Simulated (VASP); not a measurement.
A run of VASP 6.6.1:

The input INCAR:

```
SYSTEM = GaAs
PREC = Accurate ; ENCUT = 500
EDIFF = 1E-6 ; ISMEAR = 0
SIGMA = 0.02 ; LREAL = .FALSE.
LASPH = .TRUE. ; NELM = 120
ALGO = Normal ; ISIF = 2
LWAVE = .FALSE. ; LCHARG = .FALSE.
GGA = PE ; NBANDS = 16
GGA_COMPAT = .FALSE.
```

Contents of KPOINTS:

```
regular mesh
0
G
  10 10 10
  0 0 0
```

The input POSCAR:

```
GaAs
1.0
   -0.0151391270      2.8591933025      2.8835582692
    2.8591933025     -0.0151391270      2.8835582692
    2.8440541755      2.8440541755      0.0000000000
Ga As
1 1
Direct
   -0.0006871202     -0.0006871202      0.0006871202
    0.2506871202      0.2506871202      0.2493128798
```

Potentials or basis: VASP PAW PBE potentials, release 64 (Ga_d, As).

Command:

```console
$ cat potpaw_PBE.64/Ga_d/POTCAR potpaw_PBE.64/As/POTCAR > POTCAR
$ mpirun -np 1 vasp_std > vasp.out
```

Hardware: 1 thread of Intel Xeon 8481C (shared host).

Problem. How long does it take, and how much memory?

Solution. It took 87 s on 1 thread of Intel Xeon 8481C, with other jobs on the host, peak memory 0.27 GiB. Counts: scf iterations 12, k points 171.
